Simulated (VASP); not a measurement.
# Ta7N8 (a cell with a defect) in VASP: single point with PBE

Aim: the single point of Ta7N8 (a cell with a defect) with PBE.

Everything below comes from runs of VASP 6.6.1. Logs are shortened: lines on timing, memory, paths and dates and some standing lists are left out, and cuts for length are marked.

## (1) The cell of the first run

The cell holds a defect, 15 atoms: a = 6.096 Å, b = 5.279 Å, c = 4.918 Å, α = 90.00°, β = 90.00°, γ = 90.00°.

## (2) Single point, PBE, collinear spin, zero start

Input file INCAR:

```
ALGO     = Normal         # electronic algorithm
EDIFF    = 1E-6           # SCF threshold, eV
ENCUT    = 520            # plane-wave cutoff, eV
GGA      = PE             # functional
GGA_COMPAT= F            
ISIF     = 2              # what is computed and relaxed
ISMEAR   = 0              # smearing method
ISPIN    = 2              # spin polarisation
LASPH    = T              # aspherical terms in the spheres
LCHARG   = F              # write CHGCAR
LMAXMIX  = 4              # l up to which the mixer works
LORBIT   = 11             # projections on sites
LREAL    = F              # projectors in reciprocal space
LWAVE    = F              # write WAVECAR
MAGMOM   = 0 0 0 0 0 0 0 0 0 0 0 0 0 0 0 # initial moments
NBANDS   = 76             # bands
NELM     = 200            # most SCF steps
PREC     = Accurate       # precision mode
SIGMA    = 0.02           # smearing width, eV
```

Input file KPOINTS:

```
k-points
0
Gamma
  2 2 2
```

Input file POSCAR:

```
Ta7N8
1.0
   -3.0480000000     -5.2792910000      0.0000000000
    4.5720000000     -2.6396450000      0.0000000000
    0.0000000000      0.0000000000      4.9180000000
Ta N
7 8
Direct
    0.7164961032      0.5000000268      0.0000000000
    0.7629515587      0.5000000768      0.5000000000
    0.5000000710      0.0000000474      0.0000000000
    0.2835038968      0.4999999732      0.0000000000
    0.2370483593      0.5000000873      0.5000000000
    0.0000000000      0.0000000000      0.0000000000
    0.0000000000      0.0000000000      0.5000000000
    0.5000001134      0.3137531377      0.2761931680
    0.5000000286      0.6862469570      0.7238068320
    0.2469179738      0.8310909851      0.2481390809
    0.2469179408      0.1689092046      0.7518609191
    0.0000000102      0.3386671109      0.2328788125
   -0.0000000102      0.6613328891      0.7671211875
    0.7530819772      0.8310909594      0.2481390809
    0.7530820262      0.1689090149      0.7518609191
```

Potentials or basis: VASP PAW PBE potentials, release 64 (Ta_pv, N).

Command:

```
$ cat potpaw_PBE.64/Ta_pv/POTCAR potpaw_PBE.64/N/POTCAR > POTCAR
$ mpirun -np 1 vasp_std > vasp.out
```

OUTCAR:

```text
EDIFF = 1E-6
   ENCUT = 520
   GGA = PE
   ISIF = 2
   ISMEAR = 0
   ISPIN = 2
   LASPH = T
   LORBIT = 11
   LREAL = F
   NELM = 200
   PREC = Accurate

 ion  position               nearest neighbor table
   1  0.716  0.500  0.000-   8 2.13   9 2.13  14 2.14  15 2.14  13 2.24  12 2.24   2 2.48   2 2.48
                             4 2.64   3 2.95   3 2.95   6 3.16   6 3.16   4 3.46
   2  0.763  0.500  0.500-  13 2.13  12 2.13  14 2.14  15 2.14   8 2.18   9 2.18   1 2.48   1 2.48
                             5 2.89   7 3.01   7 3.01   5 3.21
   3  0.500  0.000  0.000-   8 2.14   9 2.14  15 2.16  14 2.16  10 2.16  11 2.16   1 2.95   4 2.95
                             1 2.95   4 2.95   6 3.05   6 3.05
   4  0.284  0.500  0.000-   9 2.13   8 2.13  11 2.14  10 2.14  12 2.24  13 2.24   5 2.48   5 2.48
                             1 2.64   3 2.95   3 2.95   6 3.16   6 3.16   1 3.46
   5  0.237  0.500  0.500-  13 2.13  12 2.13  11 2.14  10 2.14   9 2.18   8 2.18   4 2.48   4 2.48
                             2 2.89   7 3.01   7 3.01   2 3.21
   6  0.000  0.000  0.000-  12 2.12  13 2.12  10 2.13  15 2.13  14 2.13  11 2.13   7 2.46   7 2.46
                             3 3.05   3 3.05   1 3.16   4 3.16   1 3.16   4 3.16
   7  0.000  0.000  0.500-  10 2.14  15 2.14  14 2.14  11 2.14  12 2.22  13 2.22   6 2.46   6 2.46
                             5 3.01   2 3.01   5 3.01   2 3.01
   8  0.500  0.314  0.276-   1 2.13   4 2.13   3 2.14   2 2.18   5 2.18
   9  0.500  0.686  0.724-   1 2.13   4 2.13   3 2.14   2 2.18   5 2.18
  10  0.247  0.831  0.248-   6 2.13   5 2.14   4 2.14   7 2.14   3 2.16
  11  0.247  0.169  0.752-   6 2.13   5 2.14   4 2.14   7 2.14   3 2.16
  12  0.000  0.339  0.233-   6 2.12   5 2.13   2 2.13   7 2.22   4 2.24   1 2.24
  13  1.000  0.661  0.767-   6 2.12   5 2.13   2 2.13   7 2.22   1 2.24   4 2.24
  14  0.753  0.831  0.248-   6 2.13   2 2.14   1 2.14   7 2.14   3 2.16
  15  0.753  0.169  0.752-   6 2.13   2 2.14   1 2.14   7 2.14   3 2.16

  LATTYP: Found a simple orthorhombic cell.
 ALAT       =     4.9180000000
 B/A-ratio  =     1.0734629211
 C/A-ratio  =     1.2395282879

  Lattice vectors:

 A1 = (   0.0000000000,   0.0000000000,  -4.9180000000)
 A2 = (   4.5720000000,  -2.6396450000,   0.0000000000)
 A3 = (  -3.0480000000,  -5.2792910000,   0.0000000000)

Analysis of symmetry for initial positions (statically):
=====================================================================
 Subroutine PRICEL returns:
 Original cell was already a primitive cell.

 Routine SETGRP: Setting up the symmetry group for a
 simple orthorhombic supercell.

 Subroutine GETGRP returns: Found  4 space group operations
 (whereof  4 operations were pure point group operations)
 out of a pool of  8 trial point group operations.

The static configuration has the point symmetry C_2h.

Analysis of symmetry for dynamics (positions and initial velocities):
=====================================================================
 Subroutine PRICEL returns:
 Original cell was already a primitive cell.

 Routine SETGRP: Setting up the symmetry group for a
 simple orthorhombic supercell.

 Subroutine GETGRP returns: Found  4 space group operations
 (whereof  4 operations were pure point group operations)
 out of a pool of  8 trial point group operations.

The dynamic configuration has the point symmetry C_2h.

Analysis of structural, dynamic, and magnetic symmetry:
=====================================================================
 Subroutine PRICEL returns:
 Original cell was already a primitive cell.

 Routine SETGRP: Setting up the symmetry group for a
 simple orthorhombic supercell.

 Subroutine GETGRP returns: Found  4 space group operations
 (whereof  4 operations were pure point group operations)
 out of a pool of  8 trial point group operations.

The overall configuration has the point symmetry C_2h.

 Subroutine INISYM returns: Found  4 space group operations
 (whereof  4 operations are pure point group operations),
 and found     1 'primitive' translations

----------------------------------------------------------------------------------------

                                     Primitive cell

  volume of cell :     158.2738

  direct lattice vectors                    reciprocal lattice vectors
    -3.048000000 -5.279291000  0.000000000    -0.082020986 -0.142064538  0.000000000
     4.572000000 -2.639645000  0.000000000     0.164042003 -0.094709692  0.000000000
     0.000000000  0.000000000  4.918000000     0.000000000  0.000000000  0.203334689

  length of vectors
     6.096000120  5.279290646  4.918000000     0.164041992  0.189419387  0.203334689

[... 85 lines left out ...]
   LSORBIT =      F    spin-orbit coupling
   LASPH  =      T    aspherical Exc in radial PAW
   ENCUT  =  520.0 eV  38.22 Ry    6.18 a.u.  11.33  9.82  9.14*2*pi/ulx,y,z
   NELM   =    200;   NELMIN=  2; NELMDL= -5     # of ELM steps
   EDIFF  = 0.1E-05   stopping-criterion for ELM
   LREAL  =      F    real-space projection
   EDIFFG = 0.1E-04   stopping-criterion for IOM
   NSW    =      0    number of steps for IOM
   IBRION =     -1    ionic relax: 0-MD 1-quasi-New 2-CG
   NFREE  =      0    steps in history (QN), initial steepest desc. (CG)
   ISIF   =      2    stress and relaxation
   ISYM   =      2    0-nonsym 1-usesym 2-fastsym
   POTIM  = 0.5000    time-step for ionic-motion
   TEBEG  =    0.0;   TEEND  =   0.0 temperature during run
   PSTRESS=    0.0 pullay stress
   NELECT =     117.0000    total number of electrons
   NUPDOWN=      -1.0000    fix difference up-down
   EMIN   =  10.00;   EMAX   =-10.00  energy-range for DOS
   EFERMI =   0.00;   METHOD = LEGACY
   ISMEAR =     0;   SIGMA  =   0.02  broadening in eV -4-tet -1-fermi 0-gaus
   EFERMI_NEDOS =   21; number of points for ismear=-14 and -15
   IALGO  =     38    algorithm
   IMIX   =      4    mixing-type and parameters
     AMIX     =   0.40;   BMIX     =  1.00
     AMIX_MAG =   1.60;   BMIX_MAG =  1.00
  volume/ion in A,a.u.               =      10.55        71.21
  Fermi-wavevector in a.u.,A,eV,Ry     =   1.480246  2.797258 29.812091  2.191127
  Thomas-Fermi vector in A             =   2.594303
   LORBIT       =     11    0 simple, 1 ext, 2 COOP (PROOUT), +10 PAW based schemes
   GGA     = PE    functional components
   LHFCALC =     F    Hartree Fock is set to
   AEXX    =    0.0000 exact exchange contribution
   IVDW    =     0    specifies the selected vdW correction
   LEPSILON=     F    determine dielectric tensor
   LRPA    =     F    only Hartree local field effects (RPA)
 spin polarized calculation
 Gauss-broadening in eV      SIGMA  =   0.02
  energy-cutoff  :      520.00
  volume of cell :      158.27
 maximum number of plane-waves:      4296
 NGX is ok and might be reduce to    48

 number of electron     117.0000001 magnetization       0.0000117

 number of electron     117.0000001 magnetization      -0.0000017

 Free energy of the ion-electron system (eV)
  ---------------------------------------------------
  ext. energy  EPLUGINS =         0.00000000
  ---------------------------------------------------
  free energy    TOTEN  =      -156.35646921 eV

  energy without entropy =     -156.35551456  energy(sigma->0) =     -156.35599189

 E-fermi :   8.0958     XC(G=0): -13.0982

 val. band max:        8.0749423869   @ k =   0.0000   0.0000   0.5000
 cond. band min:       8.1165782350   @ k =   0.0000   0.0000   0.0000
 fundamental gap:      0.0416358481
 Fermi energy:         8.0957604420

 spin component 1

 k-point     1 :       0.0000    0.0000    0.0000
  band No.  band energies     occupation
      1     -28.9395      1.00000
      2     -28.4447      1.00000
      3     -28.3135      1.00000
      4     -27.8295      1.00000
      5     -27.7877      1.00000
      6     -27.5312      1.00000
[... 573 lines left out ...]
     69      11.2738      0.00000
     70      11.3711      0.00000
 Fermi energy:         8.0957604420

 spin component 2

 k-point     1 :       0.0000    0.0000    0.0000
  band No.  band energies     occupation
      1     -28.9395      1.00000
      2     -28.4447      1.00000
      3     -28.3135      1.00000
      4     -27.8295      1.00000
      5     -27.7877      1.00000
      6     -27.5312      1.00000
[... 573 lines left out ...]
     69      11.2738      0.00000
     70      11.3711      0.00000
 [bands above 70 left out]

------------------------ aborting loop because EDIFF is reached ----------------------------------------

  FORCE on cell =-STRESS in cart. coord.  units (eV):
  Direction    XX          YY          ZZ          XY          YZ          ZX
  --------------------------------------------------------------------------------------
  -------------------------------------------------------------------------------------
  Total       15.2657122     17.7626991     79.0470522      2.1624556      0.1816678     -0.3146560
  in kB      154.5320584    179.8086071    800.1790889     21.8901490      1.8389903     -3.1852057
  external PRESSURE =     378.1732515 kB  Pullay stress =       0.0000000 kB

 VOLUME and BASIS-vectors are now :
 -----------------------------------------------------------------------------
  energy-cutoff  :      520.00
  volume of cell :      158.27
      direct lattice vectors                 reciprocal lattice vectors
    -3.048000000 -5.279291000  0.000000000    -0.082020986 -0.142064538  0.000000000
     4.572000000 -2.639645000  0.000000000     0.164042003 -0.094709692  0.000000000
     0.000000000  0.000000000  4.918000000     0.000000000  0.000000000  0.203334689

 POSITION                                       TOTAL-FORCE (eV/Angst)
 -----------------------------------------------------------------------------------
      0.10212     -5.10241      0.00000         0.009933      0.017205     -0.000000
     -0.03948     -5.34767      2.45900        -0.011362     -0.019680     -0.000000
     -1.52400     -2.63965      0.00000        -0.000000      0.000000     -0.000000
      1.42188     -2.81652      0.00000        -0.009933     -0.017205     -0.000000
      1.56348     -2.57127      2.45900         0.011362      0.019680     -0.000000
      0.00000      0.00000      0.00000        -0.000000      0.000000     -0.000000
      0.00000      0.00000      2.45900        -0.000000      0.000000     -0.000000
     -0.08952     -3.46784      1.35832        -0.037545      0.021676      0.051962
      1.61352     -4.45109      3.55968         0.037545     -0.021676     -0.051962
      3.04714     -3.49734      1.22035        -0.005272     -0.047738      0.027026
      0.01965     -1.74941      3.69765        -0.038706     -0.028435     -0.027026
      1.54839     -0.89396      1.14530        -0.000248      0.000143      0.000485
     -0.02439     -7.02498      3.77270         0.000248     -0.000143     -0.000485
      1.50435     -6.16952      1.22035         0.038706      0.028435      0.027026
     -1.52314     -4.42160      3.69765         0.005272      0.047738     -0.027026
 -----------------------------------------------------------------------------------
    total drift:                               -0.000998      0.000618     -0.000048

  FREE ENERGIE OF THE ION-ELECTRON SYSTEM (eV)
  ---------------------------------------------------
  free  energy   TOTEN  =      -156.3564692119 eV

  energy  without entropy=     -156.3555145627  energy(sigma->0) =     -156.35599189

 total charge

# of ion       s       p       d       tot
------------------------------------------
    1        0.339   6.304   2.712   9.354
    2        0.331   6.305   2.599   9.235
    3        0.313   6.270   2.369   8.952
    4        0.339   6.304   2.712   9.354
    5        0.331   6.305   2.599   9.235
    6        0.352   6.338   2.568   9.258
    7        0.326   6.290   2.622   9.239
    8        1.249   2.511   0.000   3.760
    9        1.249   2.511   0.000   3.760
   10        1.248   2.532   0.000   3.780
   11        1.248   2.532   0.000   3.780
   12        1.239   2.557   0.000   3.796
   13        1.239   2.557   0.000   3.796
   14        1.248   2.532   0.000   3.780
   15        1.248   2.532   0.000   3.780
--------------------------------------------------
tot         12.300  64.379  18.181  94.860

 magnetization (x)

# of ion       s       p       d       tot
------------------------------------------
    1        0.000   0.000   0.000   0.000
    2        0.000  -0.000   0.000   0.000
    3       -0.000   0.000  -0.000  -0.000
    4        0.000   0.000   0.000   0.000
    5        0.000  -0.000   0.000   0.000
    6       -0.000  -0.000  -0.000  -0.000
    7       -0.000  -0.000  -0.000  -0.000
    8       -0.000  -0.000   0.000  -0.000
    9       -0.000  -0.000   0.000  -0.000
   10       -0.000   0.000   0.000   0.000
   11       -0.000   0.000   0.000   0.000
   12        0.000  -0.000   0.000  -0.000
   13        0.000  -0.000   0.000  -0.000
   14       -0.000   0.000   0.000   0.000
   15       -0.000   0.000   0.000   0.000
--------------------------------------------------
tot          0.000  -0.000  -0.000  -0.000
```

Wall time 5.6 min (1 thread of Intel Xeon 8481C, shared host); peak memory 0.39 GiB.

What came out:

| Item | Value |
| --- | --- |
| Free energy | -156.3565 eV |
| Pressure | 37.8 GPa |
| Largest force | 0.068 eV/Å |
| Net moment | 0.00 μB per cell |
| Valence electrons inside the program's atomic spheres | Ta 9.35, 9.23, 8.95, 9.26, 9.24 (each value once); N 3.76, 3.78, 3.80 (each value once) |

Forces on the atoms (eV/Å):
```
Ta   0.010  0.017  0.000
Ta  -0.011 -0.020  0.000
Ta   0.000  0.000  0.000
Ta  -0.010 -0.017  0.000
Ta   0.011  0.020  0.000
Ta   0.000  0.000  0.000
Ta   0.000  0.000  0.000
N   -0.038  0.022  0.052
N    0.038 -0.022 -0.052
N   -0.005 -0.048  0.027
N   -0.039 -0.028 -0.027
N    0.000  0.000  0.000
N    0.000  0.000  0.000
N    0.039  0.028  0.027
N    0.005  0.048 -0.027
```

Stress tensor (GPa, compression positive):
```
15.45  2.19 -0.32
 2.19 17.98  0.18
-0.32  0.18 80.02
```

Caveat: the k points lie up to 0.64 Å⁻¹ apart; no moment was typed at the start, so none could form; spin-orbit coupling is left out, which moves the levels of the heavy elements.
